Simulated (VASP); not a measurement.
# Sb2O (P6/mmm) in VASP: further runs

Sb2O is run at these levels: PBE; tasks: single point, relaxation of cell and atoms.

All numbers are computed with VASP 6.6.1; they aren't measurements. Logs are shortened: lines on timing, memory, paths and dates and some standing lists are left out, and cuts for length are marked.

## (1) The cell of the first run

It takes space group P6/mmm (No. 191, hexagonal). Conventional cell: a = 4.892 Å, b = 4.892 Å, c = 2.992 Å, α = 90.00°, β = 90.00°, γ = 120.00°. Within 3.7 Å of Sb (site symmetry -6m2) lie 5 Sb at 2.82 to 2.99 Å and 6 O at 3.20 Å. Within 3.9 Å of O (site symmetry 6/mmm) lie 2 O at 2.99 Å and 12 Sb at 3.20 Å.

The cell was generated, and may not be a known phase.

## (2) Single point, PBE

Contents of INCAR:

```
PREC     = Accurate       # precision mode
ENCUT    = 520            # plane-wave cutoff, eV
EDIFF    = 1E-6           # SCF threshold, eV
ISMEAR   = 0              # smearing method
SIGMA    = 0.1            # smearing width, eV
LREAL    = False          # projectors in reciprocal space
LASPH    = True           # aspherical terms in the spheres
NELM     = 80             # most SCF steps
ALGO     = Normal         # electronic algorithm
ISIF     = 2              # what is computed and relaxed
LWAVE    = False          # write WAVECAR
LCHARG   = False          # write CHGCAR
GGA      = PE             # functional
NBANDS   = 15             # bands
```

Contents of KPOINTS:

```
Automatic mesh
0
Gamma
  6 6 6
```

Contents of POSCAR:

```
Sb2O
1.0
    4.8922682416      0.0000000000      0.0000000000
   -2.4461341208      4.2368285793      0.0000000000
    0.0000000000      0.0000000000      2.9923225410
Sb O
2 1
Direct
    0.3333333333      0.6666666667      0.5000000000
    0.6666666667      0.3333333333      0.5000000000
    0.0000000000      0.0000000000      0.0000000000
```

Potentials or basis: VASP PAW PBE potentials, release 64 (Sb, O).

On the command line:

```
> cat potpaw_PBE.64/Sb/POTCAR potpaw_PBE.64/O/POTCAR > POTCAR
> mpirun -np 1 vasp_std > vasp.out
```

OUTCAR:

```text
PREC = Accurate
   ENCUT = 520
   EDIFF = 1E-6
   ISMEAR = 0
   LREAL = False
   LASPH = True
   NELM = 80
   ISIF = 2
   GGA = PE

 ion  position               nearest neighbor table
   1  0.333  0.667  0.500-   2 2.82   2 2.82   2 2.82
   2  0.667  0.333  0.500-   1 2.82   1 2.82   1 2.82
   3  0.000  0.000  0.000-

  LATTYP: Found a hexagonal cell.
 ALAT       =     4.8922682416
 C/A-ratio  =     0.6116431874

  Lattice vectors:

 A1 = (   4.8922682416,   0.0000000000,   0.0000000000)
 A2 = (  -2.4461341208,   4.2368285793,   0.0000000000)
 A3 = (   0.0000000000,   0.0000000000,   2.9923225410)

Analysis of symmetry for initial positions (statically):
=====================================================================
 Subroutine PRICEL returns:
 Original cell was already a primitive cell.

 Routine SETGRP: Setting up the symmetry group for a
 hexagonal supercell.

 Subroutine GETGRP returns: Found 24 space group operations
 (whereof 24 operations were pure point group operations)
 out of a pool of 24 trial point group operations.

The static configuration has the point symmetry D_6h.

Analysis of symmetry for dynamics (positions and initial velocities):
=====================================================================
 Subroutine PRICEL returns:
 Original cell was already a primitive cell.

 Routine SETGRP: Setting up the symmetry group for a
 hexagonal supercell.

 Subroutine GETGRP returns: Found 24 space group operations
 (whereof 24 operations were pure point group operations)
 out of a pool of 24 trial point group operations.

The dynamic configuration has the point symmetry D_6h.

 Subroutine INISYM returns: Found 24 space group operations
 (whereof 24 operations are pure point group operations),
 and found     1 'primitive' translations

----------------------------------------------------------------------------------------

                                     Primitive cell

  volume of cell :      62.0240

  direct lattice vectors                    reciprocal lattice vectors
     4.892268242  0.000000000  0.000000000     0.204404164  0.118012799  0.000000000
    -2.446134121  4.236828579  0.000000000     0.000000000  0.236025598  0.000000000
     0.000000000  0.000000000  2.992322541     0.000000000  0.000000000  0.334188573

  length of vectors
     4.892268242  4.892268242  2.992322541     0.236025598  0.236025598  0.334188573

  position of ions in fractional coordinates (direct lattice)
     0.333333333  0.666666667  0.500000000
     0.666666667  0.333333333  0.500000000
     0.000000000  0.000000000  0.000000000

  ion indices of the primitive-cell ions
   primitive index   ion index
                 1           1
                 2           2
                 3           3

----------------------------------------------------------------------------------------

 KPOINTS: Automatic mesh

Automatic generation of k-mesh.
 Grid dimensions read from file:
 generate k-points for:    6    6    6

 Generating k-lattice:

  Cartesian coordinates                     Fractional coordinates (reciprocal lattice)
     0.034067361  0.019668800  0.000000000     0.166666667  0.000000000  0.000000000
     0.000000000  0.039337600  0.000000000     0.000000000  0.166666667  0.000000000
     0.000000000  0.000000000  0.055698096     0.000000000  0.000000000  0.166666667

  Length of vectors
     0.039337600  0.039337600  0.055698096

  Shift w.r.t. Gamma in fractional coordinates (k-lattice)
     0.000000000  0.000000000  0.000000000

 Subroutine IBZKPT returns following result:
 ===========================================

 Found     28 irreducible k-points:

 Following reciprocal coordinates:
            Coordinates               Weight
  0.000000  0.000000  0.000000      1.000000
  0.166667 -0.000000  0.000000      6.000000
  0.333333 -0.000000  0.000000      6.000000
  0.500000  0.000000  0.000000      3.000000
  0.166667  0.166667  0.000000      6.000000
  0.333333  0.166667  0.000000     12.000000
[... 16 lines left out ...]
  0.166667 -0.000000  0.500000      6.000000
  0.333333 -0.000000  0.500000      6.000000
 [... further k-points ...]
   k-points           NKPTS =     28   k-points in BZ     NKDIM =     28   number of bands    NBANDS=     15
   number of dos      NEDOS =    301   number of ions     NIONS =      3
   total plane-waves  NPLWV =  31104
   dimension x,y,z NGX =    36 NGY =   36 NGZ =   24
   dimension x,y,z NGXF=    72 NGYF=   72 NGZF=   48
   ions per type =               2   1
   NGX,Y,Z   is equivalent  to a cutoff of  12.23, 12.23, 13.33 a.u.
   NGXF,Y,Z  is equivalent  to a cutoff of  24.47, 24.47, 26.67 a.u.
 SYSTEM =  unknown system
   PREC   = accura    normal or accurate (medium, high low for compatibility)
   ISTART =      0    job   : 0-new  1-cont  2-samecut
   ICHARG =      2    charge: 1-file 2-atom 10-const
   ISPIN  =      1    spin polarized calculation?
   LNONCOLLINEAR =      F non collinear calculations
   LSORBIT =      F    spin-orbit coupling
   LASPH  =      T    aspherical Exc in radial PAW
   ENCUT  =  520.0 eV  38.22 Ry    6.18 a.u.   9.10  9.10  5.56*2*pi/ulx,y,z
   NELM   =     80;   NELMIN=  2; NELMDL= -5     # of ELM steps
   EDIFF  = 0.1E-05   stopping-criterion for ELM
   LREAL  =      F    real-space projection
[... 7 lines left out ...]
   TEBEG  =    0.0;   TEEND  =   0.0 temperature during run
   PSTRESS=    0.0 pullay stress
   NELECT =      16.0000    total number of electrons
   NUPDOWN=      -1.0000    fix difference up-down
   EMIN   =  10.00;   EMAX   =-10.00  energy-range for DOS
   EFERMI =   0.00;   METHOD = LEGACY
   ISMEAR =     0;   SIGMA  =   0.10  broadening in eV -4-tet -1-fermi 0-gaus
   EFERMI_NEDOS =   21; number of points for ismear=-14 and -15
   IALGO  =     38    algorithm
   IMIX   =      4    mixing-type and parameters
     AMIX     =   0.40;   BMIX     =  1.00
     AMIX_MAG =   1.60;   BMIX_MAG =  1.00
  volume/ion in A,a.u.               =      20.67       139.52
  Fermi-wavevector in a.u.,A,eV,Ry     =   1.042145  1.969369 14.776838  1.086067
  Thomas-Fermi vector in A             =   2.176798
   LORBIT       =      0    0 simple, 1 ext, 2 COOP (PROOUT), +10 PAW based schemes
   GGA     = PE    functional components
   LHFCALC =     F    Hartree Fock is set to
   AEXX    =    0.0000 exact exchange contribution
   IVDW    =     0    specifies the selected vdW correction
   LEPSILON=     F    determine dielectric tensor
   LRPA    =     F    only Hartree local field effects (RPA)
 non-spin polarized calculation
 Gauss-broadening in eV      SIGMA  =   0.10
  energy-cutoff  :      520.00
  volume of cell :       62.02
 maximum number of plane-waves:      1704
   NGX = 19   NGY = 19   NGZ = 11

 number of electron      16.0000004 magnetization

 Free energy of the ion-electron system (eV)
  ---------------------------------------------------
  ext. energy  EPLUGINS =         0.00000000
  ---------------------------------------------------
  free energy    TOTEN  =       -12.00558974 eV

  energy without entropy =      -11.98093319  energy(sigma->0) =      -11.99326147

 E-fermi :   6.7862     XC(G=0): -10.2831

 val. band max:        6.7696078439   @ k =   0.1667   0.1667   0.0000
 cond. band min:       6.7887781399   @ k =   0.3333  -0.0000   0.0000
 fundamental gap:      0.0191702961
 Fermi energy:         6.7862203374

 k-point     1 :       0.0000    0.0000    0.0000
  band No.  band energies     occupation
      1      -9.1352      2.00000
      2      -5.3216      2.00000
      3      -0.0693      2.00000
      4       3.1819      2.00000
      5       3.1819      2.00000
      6       4.4031      2.00000
      7       4.4031      2.00000
      8       6.7350      1.53136
      9      10.2774      0.00000
     10      10.2774      0.00000
     11      11.3108      0.00000
     12      14.3890      0.00000
     13      15.7215      0.00000
     14      17.4610      0.00000
     15      20.5269      0.00000

 k-point     2 :       0.1667   -0.0000    0.0000
  band No.  band energies     occupation
      1      -9.0899      2.00000
      2      -5.2349      2.00000
      3      -0.9570      2.00000
      4       2.6224      2.00000
      5       3.5424      2.00000
      6       5.1742      2.00000
      7       5.5059      2.00000
      8       6.7620      1.26800
      9       9.6472      0.00000
     10      10.3558      0.00000
     11      11.4254      0.00000
     12      14.7448      0.00000
     13      15.1958      0.00000
     14      17.8827      0.00000
     15      19.0008      0.00000

 k-point     3 :       0.3333   -0.0000    0.0000
  band No.  band energies     occupation
      1      -8.9976      2.00000
      2      -4.9606      2.00000
      3      -2.3153      2.00000
      4       2.0348      2.00000
      5       4.4466      2.00000
      6       6.2212      2.00000
      7       6.7888      0.97114
      8       6.8148      0.68559
      9       9.1735      0.00000
     10      10.5977      0.00000
     11      11.7701      0.00000
     12      14.1722      0.00000
     13      15.3445      0.00000
     14      16.4034      0.00000
     15      16.7515      0.00000
[... 343 lines left out ...]
 k-point    23 :       0.1667   -0.0000    0.5000
  band No.  band energies     occupation
      1      -8.5973      2.00000
      2      -2.9168      2.00000
      3       1.5808      2.00000
      4       2.1817      2.00000
      5       4.9871      2.00000
      6       5.0896      2.00000
      7       5.1309      2.00000
      8       5.6587      2.00000
      9       5.9330      2.00000
     10       6.5861      1.99534
     11      10.6269      0.00000
     12      10.6419      0.00000
     13      11.9593      0.00000
     14      12.5315      0.00000
     15      16.4081      0.00000

 k-point    24 :       0.3333   -0.0000    0.5000
  band No.  band energies     occupation
      1      -8.5812      2.00000
      2      -2.3427      2.00000
      3       0.5576      2.00000
      4       1.7334      2.00000
      5       4.0732      2.00000
      6       4.6918      2.00000
      7       4.7510      2.00000
      8       5.5837      2.00000
      9       6.4862      1.99998
     10       8.1834      0.00000
     11      11.9722      0.00000
     12      12.1436      0.00000
     13      12.2357      0.00000
     14      13.3889      0.00000
     15      16.2803      0.00000

 [... further k-points ...]

------------------------ aborting loop because EDIFF is reached ----------------------------------------

  FORCE on cell =-STRESS in cart. coord.  units (eV):
  Direction    XX          YY          ZZ          XY          YZ          ZX
  --------------------------------------------------------------------------------------
  -------------------------------------------------------------------------------------
  Total       -0.0237431     -0.0237431     -0.0417961     -0.0000000     -0.0000000     -0.0000000
  in kB       -0.6133223     -0.6133223     -1.0796600     -0.0000000     -0.0000000     -0.0000000
  external PRESSURE =      -0.7687682 kB  Pullay stress =       0.0000000 kB

 VOLUME and BASIS-vectors are now :
 -----------------------------------------------------------------------------
  energy-cutoff  :      520.00
  volume of cell :       62.02
      direct lattice vectors                 reciprocal lattice vectors
     4.892268242  0.000000000  0.000000000     0.204404164  0.118012799  0.000000000
    -2.446134121  4.236828579  0.000000000     0.000000000  0.236025598  0.000000000
     0.000000000  0.000000000  2.992322541     0.000000000  0.000000000  0.334188573

 POSITION                                       TOTAL-FORCE (eV/Angst)
 -----------------------------------------------------------------------------------
     -0.00000      2.82455      1.49616        -0.000000     -0.000000      0.000000
      2.44613      1.41228      1.49616         0.000000      0.000000     -0.000000
      0.00000      0.00000      0.00000        -0.000000      0.000000     -0.000000
 -----------------------------------------------------------------------------------
    total drift:                               -0.000000      0.000000     -0.000000

  FREE ENERGIE OF THE ION-ELECTRON SYSTEM (eV)
  ---------------------------------------------------
  free  energy   TOTEN  =       -12.0055897395 eV

  energy  without entropy=      -11.9809331919  energy(sigma->0) =      -11.99326147
```

Wall time 30 s (1 thread of Oxide Virtual Turin-like, shared host); peak memory 0.15 GiB.

What came out:

| Quantity | Value |
| --- | --- |
| Free energy | -12.0056 eV |
| Pressure | -0.1 GPa |
| Band gap on the k mesh | zero (bands 8 and 9 overlap by 2.78 eV) |

Caveat: spin-orbit coupling is left out, which moves the levels of the heavy elements.

## (3) Single point, PBE

This run uses another cell than the first one, of 24.15 Å³/atom.

Contents of INCAR:

```
PREC = Accurate ; ENCUT = 520
EDIFF = 1E-7 ; ISMEAR = 0
SIGMA = 0.1 ; LREAL = F
LASPH = T ; NELM = 60
ALGO = Normal ; ISIF = 2
LWAVE = F ; LCHARG = T
GGA = PE ; LELF = T
LVHAR = T ; NBANDS = 15
```

Contents of KPOINTS:

```
regular mesh
0
Gamma
  6 6 6
```

Contents of POSCAR:

```
Sb2O
1.0
    5.0866752200      0.0000000000      0.0000000000
   -2.5433376100      4.4051899600      0.0000000000
    0.0000000000      0.0000000000      3.2335506500
Sb O
2 1
Direct
    0.3333333300      0.6666666700      0.5000000000
    0.6666666700      0.3333333300      0.5000000000
    0.0000000000      0.0000000000      0.0000000000
```

Potentials or basis: VASP PAW PBE potentials, release 64 (Sb, O).

On the command line:

```
> cat potpaw_PBE.64/Sb/POTCAR potpaw_PBE.64/O/POTCAR > POTCAR
> mpirun -np 1 vasp_std > vasp.out
```

Wall time 53 s (1 thread of Oxide Virtual Turin-like, shared host); peak memory 0.16 GiB.

The run converged. Its results:

- Free energy: -11.6979 eV
- Pressure: -7.7 GPa
- Band gap on the k mesh: zero (bands 8 and 9 overlap by 2.34 eV)

Stress tensor (GPa, compression positive):
```
-7.06  0.00  0.00
 0.00 -7.06  0.00
 0.00  0.00 -8.94
```

Levels at points of the mesh, in eV from the Fermi level:
| k point | band 6 | band 7 | band 8 | band 9 | band 10 | band 11 |
| --- | --- | --- | --- | --- | --- | --- |
| (0.00, 0.00, 0.00) | -1.78 | -1.78 | -0.11 | 3.09 | 3.09 | 3.22 |
| (0.50, 0.00, 0.00) | -0.61 | -0.05 | 0.01 | 3.06 | 3.86 | 3.90 |
| (0.00, 0.00, 0.50) | -1.49 | -1.02 | -0.82 | -0.82 | -0.77 | 2.84 |
| (0.50, 0.00, 0.50) | -2.18 | -1.83 | -0.94 | 0.10 | 1.51 | 4.71 |

Caveat: the cell stands under tension; spin-orbit coupling is left out, which moves the levels of the heavy elements.

## (4) Relaxation of cell and atoms, PBE

This run uses another cell than the first one, of 24.15 Å³/atom.

Contents of INCAR:

```
PREC = Accurate ; ENCUT = 600
EDIFF = 1E-6 ; ISMEAR = 0
SIGMA = 0.1 ; LREAL = F
LASPH = T ; NELM = 60
ALGO = Fast ; ISIF = 3
LWAVE = F ; LCHARG = F
GGA = PE ; IBRION = 2
NSW = 90 ; EDIFFG = -0.04
```

KPOINTS is that of step 3.

POSCAR is that of step 3.

On the command line:

```
> cat potpaw_PBE.64/Sb/POTCAR potpaw_PBE.64/O/POTCAR > POTCAR
> mpirun -np 1 vasp_std > vasp.out
```

Run time: 3.5 min. Hardware: 1 thread of Oxide Virtual Turin-like, shared host; peak memory 0.2 GiB.

Results (log left out):

| Item | Value |
| --- | --- |
| Free energy | -12.0127 eV |
| Relaxed volume | 20.56 Å³/atom |
| Relaxed cell | a = 4.884 Å, b = 4.884 Å, c = 2.986 Å, α = 90.00°, β = 90.00°, γ = 120.00° |
| Space group after relaxing (to 0.1 Å) | P6/mmm (No. 191) |
| Energy gained by relaxing | 104.7 meV/atom |
| Ionic steps | 5 |
| Pressure after relaxing | 0.3 GPa |
| Band gap on the k mesh | zero (bands 8 and 9 overlap by 2.80 eV) |

The path:
| step | energy change (eV) | largest force (eV/Å) | pressure (GPa) | volume (Å³) |
| --- | --- | --- | --- | --- |
| 1 | 0.0000 | 0.0000 | -7.69 | 72.46 |
| 2 | -0.3018 | 0.0000 | 1.20 | 60.96 |
| 3 | -0.3045 | 0.0000 | 0.18 | 61.78 |
| 4 | -0.3133 | 0.0000 | 0.21 | 61.72 |
| 5 | -0.3141 | 0.0000 | 0.27 | 61.69 |

Final structure:
```
Sb O
1.0
     4.88432    0.00000    0.00000
    -2.44216    4.22994    0.00000
     0.00000    0.00000    2.98581
Sb O
2 1
Direct
  0.33333 0.66667 0.50000
  0.66667 0.33333 0.50000
  0.00000 0.00000 0.00000
```

Levels at points of the mesh, in eV from the Fermi level:
| k point | band 4 | band 5 | band 6 | band 7 | band 8 | band 9 | band 10 | band 11 | band 12 |
| --- | --- | --- | --- | --- | --- | --- | --- | --- | --- |
| (0.00, 0.00, 0.00) | -3.63 | -3.63 | -2.41 | -2.41 | -0.05 | 3.51 | 3.51 | 4.56 | 7.62 |
| (0.50, 0.00, 0.00) | -4.99 | -1.29 | -0.77 | -0.11 | 0.05 | 3.38 | 4.03 | 5.34 | 6.83 |
| (0.00, 0.00, 0.50) | -3.33 | -1.45 | -1.45 | -1.42 | -1.32 | -1.10 | -1.10 | 3.20 | 3.20 |
| (0.50, 0.00, 0.50) | -4.94 | -3.20 | -2.27 | -2.20 | -1.25 | 0.01 | 2.16 | 5.59 | 5.97 |

Caveat: spin-orbit coupling is left out, which moves the levels of the heavy elements.

## (5) The runs side by side

```tsv
task	cell	cutoff (eV)	gap on the mesh (eV)	pressure (GPa)
single point	a = 4.892, b = 4.892, c = 2.992 Å, angles 90.0, 90.0, 120.0°, 3 atoms	520	none	-0.1
single point	a = 5.087, b = 5.087, c = 3.234 Å, angles 90.0, 90.0, 120.0°, 3 atoms	520	none	-7.7
relaxation of cell and atoms	relaxed from a = 5.087, b = 5.087, c = 3.234 Å, angles 90.0, 90.0, 120.0°, 3 atoms	600	none	0.3
```

Alike in all rows: level PBE; potentials or basis VASP PAW PBE potentials, release 64 (Sb, O); no spin polarisation; k mesh 6 × 6 × 6; smearing gaussian 0.1 eV.

Caveats: spin-orbit coupling is left out, which moves the levels of the heavy elements; the cell stands under tension (at least some runs).

Total energies depend on the potentials used, so only differences within one code and one set of settings carry meaning.

The gap in the log of VASP goes by the Fermi energy; the results here count the filled bands.